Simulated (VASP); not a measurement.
# SiC (Cmm2) in VASP: a series of runs

The runs below take SiC through single point, with r2SCAN.

Program: VASP 6.6.1. These are calculated values, not measurements. Logs are shortened: lines on timing, memory, paths and dates and some standing lists are left out, and cuts for length are marked.

**1. The cell of the first run**

It takes space group Cmm2 (No. 35, orthorhombic). Conventional cell: a = 6.161 Å, b = 6.161 Å, c = 4.356 Å, α = 90.00°, β = 90.00°, γ = 90.00°. Within 2.4 Å of Si (site symmetry m) lie 4 C at 1.78 to 1.89 Å. Si (site symmetry m) has 4 C at 1.89 to 2.01 Å within 2.5 Å. Within 2.4 Å of C (site symmetry mm2) lie 4 Si at 1.78 to 2.01 Å. Within 2.5 Å of C (site symmetry mm2) lie 4 Si at 1.89 Å. C (site symmetry 2) has 4 Si at 1.89 Å within 2.5 Å.

**2. Single point, r2SCAN (atom 5 (C) moved -0.200 Å along Cartesian [0 0 1])**

File POSCAR:

```
SiC
1.0
    4.3562899640      0.0000000000      0.0000000000
    0.0000000000     -4.3562899640      0.0000000000
    0.0000000000      0.0000000000     -4.3562899640
Si C
4 4
Direct
    0.0000000000      0.0000000000      0.0000000000
    0.5000000000      0.5000000000      0.0000000000
    0.5000000000      0.0000000000      0.5000000000
    0.0000000000      0.5000000000      0.5000000000
    0.7500000000      0.7500000000      0.7959106262
    0.2500000000      0.2500000000      0.7500000000
    0.2500000000      0.7500000000      0.2500000000
    0.7500000000      0.2500000000      0.2500000000
```

File INCAR.step1:

```
ALGO = Normal
EDIFF = 1E-4
ENCUT = 520
GGA = PE
ISMEAR = 0
LASPH = True
LCHARG = False
LREAL = False
LWAVE = True
NBANDS = 26
NELM = 80
PREC = Accurate
SIGMA = 0.05
```

File INCAR.step2:

```
ALGO = Normal
EDIFF = 1E-6
ENCUT = 520
ISIF = 2
ISMEAR = 0
ISTART = 1
LASPH = True
LCHARG = True
LELF = True
LMIXTAU = True
LREAL = False
LVHAR = True
LWAVE = False
METAGGA = R2SCAN
NBANDS = 26
NELM = 80
PREC = Accurate
SIGMA = 0.05
```

File KPOINTS:

```
k-points
0
Gamma
  6 6 6
```

Potentials or basis: VASP PAW PBE potentials, release 64 (Si, C).

Started as:

```sh
> cat potpaw_PBE.64/Si/POTCAR potpaw_PBE.64/C/POTCAR > POTCAR
> cp INCAR.step1 INCAR
> mpirun -np 1 vasp_std > vasp.out
> cp INCAR.step2 INCAR
> mpirun -np 1 vasp_std > vasp.out
```

OUTCAR:

```text
EDIFF = 1E-6
   ENCUT = 520
   ISIF = 2
   ISMEAR = 0
   ISTART = 1
   LASPH = True
   LREAL = False
   METAGGA = R2SCAN
   NELM = 80
   PREC = Accurate

 ion  position               nearest neighbor table
   1  0.000  0.000  0.000-   5 1.78   6 1.89   7 1.89   8 1.89   3 3.08   4 3.08   2 3.08   3 3.08
                             4 3.08   2 3.08   4 3.08   4 3.08   2 3.08   3 3.08   3 3.08   2 3.08
   2  0.500  0.500  0.000-   5 1.78   6 1.89   7 1.89   8 1.89   3 3.08   4 3.08   1 3.08   3 3.08
                             4 3.08   1 3.08   3 3.08   3 3.08   1 3.08   4 3.08   4 3.08   1 3.08
   3  0.500  0.000  0.500-   6 1.89   7 1.89   8 1.89   5 2.01   2 3.08   4 3.08   1 3.08   1 3.08
                             2 3.08   2 3.08   4 3.08   2 3.08   1 3.08   4 3.08   1 3.08   4 3.08
   4  0.000  0.500  0.500-   6 1.89   7 1.89   8 1.89   5 2.01   2 3.08   3 3.08   1 3.08   1 3.08
                             2 3.08   1 3.08   3 3.08   1 3.08   2 3.08   3 3.08   2 3.08   3 3.08
   5  0.750  0.750  0.796-   1 1.78   2 1.78   3 2.01   4 2.01
   6  0.250  0.250  0.750-   1 1.89   2 1.89   3 1.89   4 1.89
   7  0.250  0.750  0.250-   1 1.89   2 1.89   3 1.89   4 1.89
   8  0.750  0.250  0.250-   1 1.89   2 1.89   3 1.89   4 1.89

  LATTYP: Found a simple cubic cell.
 ALAT       =     4.3562899640

  Lattice vectors:

 A1 = (   4.3562899640,   0.0000000000,   0.0000000000)
 A2 = (   0.0000000000,  -4.3562899640,   0.0000000000)
 A3 = (   0.0000000000,   0.0000000000,  -4.3562899640)

Analysis of symmetry for initial positions (statically):
=====================================================================
 Subroutine PRICEL returns:
 Original cell was already a primitive cell.

 Routine SETGRP: Setting up the symmetry group for a
 simple cubic supercell.

 Subroutine GETGRP returns: Found  4 space group operations
 (whereof  2 operations were pure point group operations)
 out of a pool of 48 trial point group operations.

The static configuration has the point symmetry C_1h.
 The point group associated with its full space group is C_2v.

Analysis of symmetry for dynamics (positions and initial velocities):
=====================================================================
 Subroutine PRICEL returns:
 Original cell was already a primitive cell.

 Routine SETGRP: Setting up the symmetry group for a
 simple cubic supercell.

 Subroutine GETGRP returns: Found  4 space group operations
 (whereof  2 operations were pure point group operations)
 out of a pool of 48 trial point group operations.

The dynamic configuration has the point symmetry C_1h.
 The point group associated with its full space group is C_2v.

 Subroutine INISYM returns: Found  4 space group operations
 (whereof  2 operations are pure point group operations),
 and found     1 'primitive' translations

----------------------------------------------------------------------------------------

                                     Primitive cell

  volume of cell :      82.6705

  direct lattice vectors                    reciprocal lattice vectors
     4.356289964  0.000000000  0.000000000     0.229553131  0.000000000  0.000000000
     0.000000000 -4.356289964  0.000000000     0.000000000 -0.229553131  0.000000000
     0.000000000  0.000000000 -4.356289964     0.000000000  0.000000000 -0.229553131

  length of vectors
     4.356289964  4.356289964  4.356289964     0.229553131  0.229553131  0.229553131

  position of ions in fractional coordinates (direct lattice)
     0.000000000  0.000000000  0.000000000
     0.500000000  0.500000000  0.000000000
     0.500000000  0.000000000  0.500000000
     0.000000000  0.500000000  0.500000000
     0.750000000  0.750000000  0.795910626
     0.250000000  0.250000000  0.750000000
     0.250000000  0.750000000  0.250000000
     0.750000000  0.250000000  0.250000000

  ion indices of the primitive-cell ions
   primitive index   ion index
                 1           1
                 2           2
                 3           3
                 4           4
                 5           5
                 6           6
                 7           7
                 8           8

----------------------------------------------------------------------------------------

 KPOINTS: k-points

Automatic generation of k-mesh.
 Grid dimensions read from file:
 generate k-points for:    6    6    6

 Generating k-lattice:

  Cartesian coordinates                     Fractional coordinates (reciprocal lattice)
     0.038258855  0.000000000  0.000000000     0.166666667  0.000000000  0.000000000
     0.000000000 -0.038258855  0.000000000     0.000000000  0.166666667  0.000000000
     0.000000000  0.000000000 -0.038258855     0.000000000  0.000000000  0.166666667

  Length of vectors
     0.038258855  0.038258855  0.038258855

  Shift w.r.t. Gamma in fractional coordinates (k-lattice)
     0.000000000  0.000000000  0.000000000

 Subroutine IBZKPT returns following result:
 ===========================================

 Found     52 irreducible k-points:

 Following reciprocal coordinates:
            Coordinates               Weight
  0.000000  0.000000  0.000000      1.000000
  0.166667  0.000000  0.000000      4.000000
  0.000000  0.000000  0.166667      2.000000
  0.333333  0.000000  0.000000      4.000000
  0.000000  0.000000  0.333333      2.000000
  0.500000  0.000000  0.000000      2.000000
[... 16 lines left out ...]
  0.333333  0.000000  0.500000      4.000000
  0.500000  0.500000  0.000000      1.000000
 [... further k-points ...]
   k-points           NKPTS =     52   k-points in BZ     NKDIM =     52   number of bands    NBANDS=     26
   number of dos      NEDOS =    301   number of ions     NIONS =      8
   total plane-waves  NPLWV =  32768
   dimension x,y,z NGX =    32 NGY =   32 NGZ =   32
   dimension x,y,z NGXF=    64 NGYF=   64 NGZF=   64
   ions per type =               4   4
   NGX,Y,Z   is equivalent  to a cutoff of  12.21, 12.21, 12.21 a.u.
   NGXF,Y,Z  is equivalent  to a cutoff of  24.42, 24.42, 24.42 a.u.
 SYSTEM =  unknown system
   PREC   = accura    normal or accurate (medium, high low for compatibility)
   ISTART =      1    job   : 0-new  1-cont  2-samecut
   ICHARG =      0    charge: 1-file 2-atom 10-const
   ISPIN  =      1    spin polarized calculation?
   LNONCOLLINEAR =      F non collinear calculations
   LSORBIT =      F    spin-orbit coupling
   LASPH  =      T    aspherical Exc in radial PAW
   ENCUT  =  520.0 eV  38.22 Ry    6.18 a.u.   8.10  8.10  8.10*2*pi/ulx,y,z
   NELM   =     80;   NELMIN=  2; NELMDL=  0     # of ELM steps
   EDIFF  = 0.1E-05   stopping-criterion for ELM
   LREAL  =      F    real-space projection
   EDIFFG = 0.1E-04   stopping-criterion for IOM
   NSW    =      0    number of steps for IOM
   IBRION =     -1    ionic relax: 0-MD 1-quasi-New 2-CG
   NFREE  =      0    steps in history (QN), initial steepest desc. (CG)
   ISIF   =      2    stress and relaxation
   ISYM   =      2    0-nonsym 1-usesym 2-fastsym
   POTIM  = 0.5000    time-step for ionic-motion
   TEBEG  =    0.0;   TEEND  =   0.0 temperature during run
   PSTRESS=    0.0 pullay stress
   NELECT =      32.0000    total number of electrons
   NUPDOWN=      -1.0000    fix difference up-down
   EMIN   =  10.00;   EMAX   =-10.00  energy-range for DOS
   EFERMI =   0.00;   METHOD = LEGACY
   ISMEAR =     0;   SIGMA  =   0.05  broadening in eV -4-tet -1-fermi 0-gaus
   EFERMI_NEDOS =   21; number of points for ismear=-14 and -15
   IALGO  =     38    algorithm
   IMIX   =      4    mixing-type and parameters
     AMIX     =   0.40;   BMIX     =  1.00
     AMIX_MAG =   1.60;   BMIX_MAG =  1.00
  volume/ion in A,a.u.               =      10.33        69.74
  Fermi-wavevector in a.u.,A,eV,Ry     =   1.193094  2.254621 19.367534  1.423474
  Thomas-Fermi vector in A             =   2.329117
   LORBIT       =      0    0 simple, 1 ext, 2 COOP (PROOUT), +10 PAW based schemes
   METAGGA = R2SCAN    functional components
   LHFCALC =     F    Hartree Fock is set to
   AEXX    =    0.0000 exact exchange contribution
   IVDW    =     0    specifies the selected vdW correction
   LEPSILON=     F    determine dielectric tensor
   LRPA    =     F    only Hartree local field effects (RPA)
 non-spin polarized calculation
 Gauss-broadening in eV      SIGMA  =   0.05
  energy-cutoff  :      520.00
  volume of cell :       82.67
 maximum number of plane-waves:      2272
   NGX = 17   NGY = 17   NGZ = 17

 number of electron      32.0000007 magnetization

 Free energy of the ion-electron system (eV)
  ---------------------------------------------------
  ext. energy  EPLUGINS =         0.00000000
  ---------------------------------------------------
  free energy    TOTEN  =       -76.83411107 eV

  energy without entropy =      -76.83411107  energy(sigma->0) =      -76.83411107

 E-fermi :   8.4795     XC(G=0): -11.9408

 val. band max:        8.2356238775   @ k =   0.0000   0.0000   0.0000
 cond. band min:       9.6988950907   @ k =   0.0000   0.0000   0.0000
 fundamental gap:      1.4632712132
 Fermi energy:         8.4794589777

 k-point     1 :       0.0000    0.0000    0.0000
  band No.  band energies     occupation
      1      -8.2070      2.00000
      2      -3.1680      2.00000
      3      -3.1017      2.00000
      4      -3.0834      2.00000
      5      -0.1988      2.00000
      6       0.0048      2.00000
[... 18 lines left out ...]
     25      15.8527      0.00000
     26      15.8799      0.00000

 k-point     2 :       0.1667    0.0000    0.0000
  band No.  band energies     occupation
      1      -8.0194      2.00000
      2      -3.9820      2.00000
      3      -3.0798      2.00000
      4      -3.0343      2.00000
      5       0.0397      2.00000
      6       0.1222      2.00000
[... 18 lines left out ...]
     25      16.3254      0.00000
[... 608 lines left out ...]
     25      17.2005      0.00000
     26      17.6241      0.00000

 k-point    24 :       0.5000    0.5000    0.0000
  band No.  band energies     occupation
      1      -5.1599      2.00000
      2      -5.0993      2.00000
      3      -5.0782      2.00000
      4      -5.0518      2.00000
      5       1.5672      2.00000
      6       1.7343      2.00000
[... 18 lines left out ...]
     25      17.6405      0.00000
     26      17.7816      0.00000

 [... further k-points ...]

------------------------ aborting loop because EDIFF is reached ----------------------------------------

  FORCE on cell =-STRESS in cart. coord.  units (eV):
  Direction    XX          YY          ZZ          XY          YZ          ZX
  --------------------------------------------------------------------------------------
  -------------------------------------------------------------------------------------
  Total        1.1413456      1.1413456     -0.1874486     -1.6391789     -0.0000000      0.0000000
  in kB       22.1196065     22.1196065     -3.6328086    -31.7677596     -0.0000000      0.0000000
  external PRESSURE =      13.5354681 kB  Pullay stress =       0.0000000 kB

 VOLUME and BASIS-vectors are now :
 -----------------------------------------------------------------------------
  energy-cutoff  :      520.00
  volume of cell :       82.67
      direct lattice vectors                 reciprocal lattice vectors
     4.356289964  0.000000000  0.000000000     0.229553131  0.000000000  0.000000000
     0.000000000 -4.356289964  0.000000000     0.000000000 -0.229553131  0.000000000
     0.000000000  0.000000000 -4.356289964     0.000000000  0.000000000 -0.229553131

 POSITION                                       TOTAL-FORCE (eV/Angst)
 -----------------------------------------------------------------------------------
      0.00000      0.00000      0.00000         0.780201     -0.780201     -1.115682
      2.17814     -2.17814      0.00000        -0.780201      0.780201     -1.115682
      2.17814      0.00000     -2.17814         0.308500      0.308500     -0.778169
      0.00000     -2.17814     -2.17814        -0.308500     -0.308500     -0.778169
      3.26722     -3.26722     -3.46722         0.000000     -0.000000      4.673722
      1.08907     -1.08907     -3.26722         0.000000     -0.000000      0.212463
      1.08907     -3.26722     -1.08907         0.000000     -0.000000     -0.549242
      3.26722     -1.08907     -1.08907         0.000000     -0.000000     -0.549242
 -----------------------------------------------------------------------------------
    total drift:                                0.000000      0.000000     -0.000217

  FREE ENERGIE OF THE ION-ELECTRON SYSTEM (eV)
  ---------------------------------------------------
  free  energy   TOTEN  =       -76.8341110701 eV

  energy  without entropy=      -76.8341110701  energy(sigma->0) =      -76.83411107
```

Wall time 1.7 min (1 thread of Intel Xeon 6975P-C (Granite Rapids), shared host); peak memory 0.23 GiB.

Results:

```
Free energy            : -76.8341 eV
Pressure               : 1.4 GPa
Largest force          : 4.674 eV/Å
Band gap on the k mesh : 1.46 eV
```

Forces on the atoms (eV/Å):
```
Si   0.780 -0.780 -1.116
Si  -0.780  0.780 -1.116
Si   0.308  0.308 -0.778
Si  -0.308 -0.308 -0.778
C    0.000  0.000  4.674
C    0.000  0.000  0.212
C    0.000  0.000 -0.549
C    0.000  0.000 -0.549
```

Caveat: the cell differs from its parent crystal (atom 5 (C) moved -0.200 Å along Cartesian [0 0 1]); the PAW data sets were made with another functional, which shifts forces and pressure a little. A k mesh can miss the band edges.

**3. Single point, r2SCAN (atom 5 (C) moved +0.160 Å along Cartesian [0 0 1])**

Edit POSCAR of step 2 so:

```diff
@@ -12,3 +12,3 @@
     0.0000000000      0.5000000000      0.5000000000
-    0.7500000000      0.7500000000      0.7959106262
+    0.7500000000      0.7500000000      0.7132714991
     0.2500000000      0.2500000000      0.7500000000
```

File INCAR.step1:

```
SYSTEM = SiC
PREC = Accurate
ENCUT = 520
ISMEAR = 0
SIGMA = 0.05
LREAL = .FALSE.
LASPH = .TRUE.
NELM = 60
NBANDS = 26
GGA = PE
ALGO = Normal
EDIFF = 1E-4
LWAVE = .TRUE.
LCHARG = .FALSE.
```

File INCAR.step2:

```
SYSTEM = SiC
PREC = Accurate
ENCUT = 520
EDIFF = 1E-7
ISMEAR = 0
SIGMA = 0.05
LREAL = .FALSE.
LASPH = .TRUE.
NELM = 60
ALGO = Normal
ISIF = 2
LWAVE = .FALSE.
LCHARG = .TRUE.
METAGGA = R2SCAN
LMIXTAU = .TRUE.
LELF = .TRUE.
LVHAR = .TRUE.
NBANDS = 26
ISTART = 1
```

File KPOINTS:

```
Automatic mesh
0
G
  6 6 6
  0 0 0
```

Potentials or basis: VASP PAW PBE potentials, release 64 (Si, C).

Started as:

```sh
> cat potpaw_PBE.64/Si/POTCAR potpaw_PBE.64/C/POTCAR > POTCAR
> cp INCAR.step1 INCAR
> mpirun -np 1 vasp_std > vasp.out
> cp INCAR.step2 INCAR
> mpirun -np 1 vasp_std > vasp.out
```

Wall time 2 min (1 thread of Intel Xeon 6975P-C (Granite Rapids), shared host); peak memory 0.22 GiB.

Results (log left out):

```
Free energy            : -77.0032 eV
Pressure               : 0.8 GPa
Largest force          : 3.779 eV/Å
Band gap on the k mesh : 1.52 eV
```

Forces in eV/Å, atoms in the order of the input:
```
Si  -0.278  0.278  0.658
Si   0.278 -0.278  0.658
Si  -0.582 -0.582  0.878
Si   0.582  0.582  0.878
C    0.000  0.000 -3.779
C    0.000  0.000 -0.172
C    0.000  0.000  0.439
C    0.000  0.000  0.439
```

Stress tensor (GPa, compression positive):
```
 1.35  2.47  0.00
 2.47  1.35  0.00
 0.00  0.00 -0.30
```

Levels at points of the mesh, in eV from the valence-band top:
```csv
k point,band 13,band 14,band 15,band 16,band 17,band 18,band 19,band 20
"(0.00, 0.00, 0.00)",-3.35,-0.39,-0.26,0.00,1.52,1.53,1.61,4.40
"(0.50, 0.00, 0.00)",-2.22,-2.22,-2.17,-2.13,4.29,4.32,5.45,5.49
"(0.00, 0.00, 0.50)",-2.54,-2.27,-2.16,-1.91,4.29,4.35,5.54,5.61
"(0.50, 0.50, 0.00)",-1.76,-1.45,-1.42,-1.14,5.60,5.78,5.91,6.09
"(0.00, 0.50, 0.50)",-1.59,-1.44,-1.39,-1.24,5.66,5.69,5.96,5.99
"(0.50, 0.50, 0.50)",-1.31,-1.29,-1.20,-0.89,5.68,5.77,5.79,5.80
```

Caveat: the cell differs from its parent crystal (atom 5 (C) moved +0.160 Å along Cartesian [0 0 1]); the PAW data sets were made with another functional, which shifts forces and pressure a little. A k mesh can miss the band edges.
